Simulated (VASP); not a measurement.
Write the native input for VASP 6.6.1 that does the following.

```
Task                   : single point
Functional             : PBE
Dispersion             : D3(BJ)
Potentials or basis    : VASP PAW PBE potentials, release 64 (Na_pv)
Cutoff                 : 500 eV
k mesh                 : 6 × 6 × 4
Occupations            : gaussian, width 0.1 eV
Spin                   : no spin polarisation
Dipole correction      : no
Further INCAR settings : ALGO = Normal; EDIFF = 1e-06; NBANDS = 14
```

The structure of Na lies in POSCAR:

```
Na
1.0
    3.6887707041      0.0000000000      0.0000000000
   -1.8443853520      3.1945691385      0.0000000000
    0.0000000000      0.0000000000      6.2691940000
Na
2
Direct
    0.3333333300      0.6666666700      0.2500000000
    0.6666666700      0.3333333300      0.7500000000
```

This isn't the form of Na at room conditions, which is bcc.

One way to write it, as run:

INCAR

```
SYSTEM = Na
PREC     = Accurate       ! precision mode
ENCUT    = 500            ! plane-wave cutoff, eV
EDIFF    = 1E-6           ! SCF threshold, eV
ISMEAR   = 0              ! smearing method
SIGMA    = 0.1            ! smearing width, eV
LREAL    = .FALSE.        ! projectors in reciprocal space
LASPH    = .TRUE.         ! aspherical terms in the spheres
NELM     = 120            ! most SCF steps
ALGO     = Normal         ! electronic algorithm
ISIF     = 2              ! what is computed and relaxed
LWAVE    = .FALSE.        ! write WAVECAR
LCHARG   = .FALSE.        ! write CHGCAR
GGA      = PE             ! functional
IVDW     = 12             ! dispersion correction
NBANDS   = 14             ! bands
GGA_COMPAT= .FALSE.
```

KPOINTS

```
Automatic mesh
0
G
  6 6 4
  0 0 0
```

Potentials or basis: VASP PAW PBE potentials, release 64 (Na_pv).

Run with:

```sh
$ cat potpaw_PBE.64/Na_pv/POTCAR > POTCAR
$ mpirun -np 1 vasp_std > vasp.out
```

Results of the run:

```json
{
  "Pressure": "-0.6 GPa",
  "Band gap on the k mesh": "zero (bands 7 and 8 overlap by 4.46 eV)",
  "Dispersion energy per atom": "-0.154 eV"
}
```

Wall time 19 s on 1 thread of AMD EPYC 7R43 64-Core Processor (Zen 3) (shared host), peak memory 0.15 GiB.
